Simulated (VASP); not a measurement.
Here is a VASP 6.6.1 calculation.

The input POSCAR:

```
AlGa3P4
1.0
    3.8623011466      0.0000000000      0.0000000000
    0.0000000000      3.8602667488      5.4550963236
    0.0000000000     -3.8602667488      5.4550963236
Al Ga P
1 3 4
Direct
    0.0000000000      0.0002908353      0.0002908353
    0.5000000000      0.0001822134      0.4998444590
    0.5000000000      0.4998444590      0.0001822134
    0.0000000000      0.4998093650      0.4998093650
    0.5000000000      0.1249603743      0.1249603743
    0.0000000000      0.1248942270      0.6250830397
    0.0000000000      0.6250830397      0.1248942270
    0.5000000000      0.6249354861      0.6249354861
```

INCAR.step1

```
SYSTEM = AlGa3P4
ALGO     = Normal         ! electronic algorithm
EDIFF    = 1E-5           ! SCF threshold, eV
ENCUT    = 520            ! plane-wave cutoff, eV
GGA      = PE             ! functional
ISIF     = 2              ! what is computed and relaxed
ISMEAR   = 0              ! smearing method
KPAR     = 4            
LASPH    = .TRUE.         ! aspherical terms in the spheres
LCHARG   = .FALSE.        ! write CHGCAR
LREAL    = .FALSE.        ! projectors in reciprocal space
LWAVE    = .TRUE.         ! write WAVECAR
NBANDS   = 41             ! bands
NELM     = 100            ! most SCF steps
PREC     = Accurate       ! precision mode
SIGMA    = 0.01           ! smearing width, eV
```

The input INCAR.step2:

```
SYSTEM = AlGa3P4
ALGO     = Normal         ! electronic algorithm
EDIFF    = 1E-7           ! SCF threshold, eV
ENCUT    = 520            ! plane-wave cutoff, eV
GGA      = PE             ! functional
HFSCREEN = 0.2079         ! screening, 1/A
ISIF     = 2              ! what is computed and relaxed
ISMEAR   = 0              ! smearing method
ISTART   = 1            
KPAR     = 4            
LASPH    = .TRUE.         ! aspherical terms in the spheres
LCHARG   = .FALSE.        ! write CHGCAR
LHFCALC  = .TRUE.         ! exact exchange
LREAL    = .FALSE.        ! projectors in reciprocal space
LWAVE    = .FALSE.        ! write WAVECAR
NBANDS   = 41             ! bands
NELM     = 100            ! most SCF steps
PREC     = Accurate       ! precision mode
PRECFOCK = Fast         
SIGMA    = 0.01           ! smearing width, eV
```

The input KPOINTS:

```
k-points
0
G
  4 2 2
  0 0 0
```

Potentials or basis: VASP PAW PBE potentials, release 64 (Al, Ga_d, P).

The run is started by

```sh
$ cat potpaw_PBE.64/Al/POTCAR potpaw_PBE.64/Ga_d/POTCAR potpaw_PBE.64/P/POTCAR > POTCAR
$ cp INCAR.step1 INCAR
$ mpirun -np 4 vasp_std > vasp.out
$ cp INCAR.step2 INCAR
$ mpirun -np 4 vasp_std > vasp.out
```

(1) What does it give for the pressure?

(2) Estimate the band gap on the k mesh.

Answers

(1) 0.3 GPa.

(2) 2.27 eV (least direct gap 2.31 eV).

Caveat: the k points lie up to 0.50 Å⁻¹ apart; the PAW data sets were made with another functional, which shifts forces and pressure a little.

Cost: the HSE06 single point behind this (8 atoms in its input) took 8.9 min (wall time) on 4 MPI ranks of Intel Xeon Platinum 8259CL (Skylake/Cascade Lake). The host was shared with other jobs, which can slow a run.
